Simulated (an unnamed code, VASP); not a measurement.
Two plane-wave programs on Mn

Contents of INCAR:

```
SYSTEM = Mn
PREC = Accurate
ENCUT = 540
EDIFF = 1E-7
ISMEAR = 0
SIGMA = 0.1
LREAL = .False.
LASPH = .True.
NELM = 120
ALGO = Normal
ISIF = 3
LWAVE = .False.
LCHARG = .False.
GGA = PE
IBRION = 2
NSW = 90
EDIFFG = -0.04
GGA_COMPAT = .False.
NELMIN = 4
KPAR = 8
```

Contents of KPOINTS:

```
Automatic mesh
0
Gamma
  6 6 4
  0 0 0
```

POSCAR

```
Mn
1.0
    2.6961614348     -1.6078926375      0.0000000000
    2.6961614348      1.6078926375      0.0000000000
   -1.5059385183      0.0000000000      6.9806266687
Mn
4
Direct
    0.0504000000      0.0504000000      0.0996000000
    0.9496000000      0.9496000000      0.9004000000
    0.5050000000      0.5050000000      0.6000000000
    0.4950000000      0.4950000000      0.4000000000
```

Input for the unnamed code:

```yaml
crystal:
  lattice:
    - [2.6961614348, -1.6078926375, 0.0]
    - [2.6961614348, 1.6078926375, 0.0]
    - [-1.5059385183, 0.0, 6.9806266687]
  atoms:
    - { symbol: Mn, position: [0.0504, 0.0504, 0.0996] }
    - { symbol: Mn, position: [0.9496, 0.9496, 0.9004] }
    - { symbol: Mn, position: [0.505, 0.505, 0.6] }
    - { symbol: Mn, position: [0.495, 0.495, 0.4] }
basis:
  ecutwfc: 420
kpoints:
  mp_grid: { grid: [6, 6, 4] }
hamiltonian:
  xc: pbe
scf:
  occupations: { method: gaussian, width: 0.1 }
  lower_state_search: "off"
output:
  forces: true
  stress: true
  eigenvalues: true
relax:
  adjacent_minimum: "off"
  f_tol: 0.04
  max_steps: 70
  cell: { stress_tol: 0.4 }
```

Alike in both runs: task relaxation of cell and atoms; functional PBE; k mesh 6 × 6 × 4; occupations gaussian, width 0.1 eV; no spin polarisation.

|  | VASP | unnamed code |
| --- | --- | --- |
| version | VASP 6.6.1 | unnamed code |
| potentials or method | VASP PAW PBE potentials, release 64 (Mn_pv) | scalar-relativistic, plane waves, PAW |
| plane-wave cutoff (eV) | 540 | 420 |
| valence electrons in the cell | 52 | 60 |

VASP gave:

```
gap on the k mesh at the Fermi level, each at its own relaxed structure (eV)  : none
relaxed volume (Å³/atom)                                                      : 10.71
relaxed length of the cell vector where the two differ most in proportion (Å) : 9.053
```

Task: Estimate the unnamed code's values.

Result: gap on the k mesh at the Fermi level, each at its own relaxed structure (eV): none; relaxed volume (Å³/atom): 10.72; relaxed length of the cell vector where the two differ most in proportion (Å): 8.170.

A gap of «none» marks a metal or a gap that the smearing closes. One of these differences is far larger than is usual between the two programs; its cause wasn't traced. VASP's potentials hold 52 valence electrons a cell and the unnamed code's 60, so a difference there can come from the potentials and not from the codes.

The k mesh is coarse, so the values compare programs but aren't converged. Noted on VASP's run: the volume moved by over 15 %.
